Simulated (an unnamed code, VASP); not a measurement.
Sr2CuO3: VASP beside the unnamed code

```xyz
12
Lattice="0.0000 0.0000 -3.5605 12.9242 -3.9799 0.0000 -6.4621 -1.9900 1.7802" Properties=species:S:1:pos:R:3 pbc="T T T"
O     0.0000    0.0000    0.0000
O     6.4621   -1.9900   -1.7802
O     8.4615   -3.9799   -1.7802
O     1.9994   -1.9900    0.0000
O     4.4627   -3.9799   -1.7802
O    -1.9994   -1.9900    0.0000
Sr   11.0127   -3.9799   -1.7802
Sr    4.5506   -1.9900    0.0000
Sr    1.9115   -3.9799   -1.7802
Sr   -4.5506   -1.9900    0.0000
Cu    6.4621   -3.9799   -1.7802
Cu    0.0000   -1.9900    0.0000
```

Alike in both runs: task single point; functional r2SCAN; k mesh 6 × 3 × 6; occupations fermi-dirac, width 0.0106 eV; collinear spin; Hubbard terms Cu d U = 4.24 eV, O p U = 6.66 eV.

|  | VASP | unnamed code |
| --- | --- | --- |
| version | VASP 6.6.1 | unnamed code |
| potentials or method | VASP PAW PBE potentials, release 64 (O, Sr_sv, Cu) | PAW plane waves |
| plane-wave cutoff (eV) | 660 | 500 |
| valence electrons in the cell | 98 | 114 |

|  | VASP | unnamed code | unnamed code less VASP |
| --- | --- | --- | --- |
| gap on the k mesh at the Fermi level (eV) | 2.31 | 3.07 | +0.760 |
| pressure (GPa) | -6.6 | -7.6 | -1.01 |
| rms of the force components (eV/Å) | 0.084 | 0.130 | +0.0463 |
| net moment per atom (μB) | 0.00 | 0.00 | 0.000 |
| size of the moment on the site where the two differ most (μB) | 0.56 | 0.71 | +0.148 |

VASP's potentials were made for PBE, not for r2SCAN. Site moments also hang on the region over which each program counts them. The programs project onto different local orbitals, so the same U acts differently, and such runs can settle in different states. VASP's potentials hold 98 valence electrons a cell and the unnamed code's 114, so a difference there can come from the potentials and not from the codes.
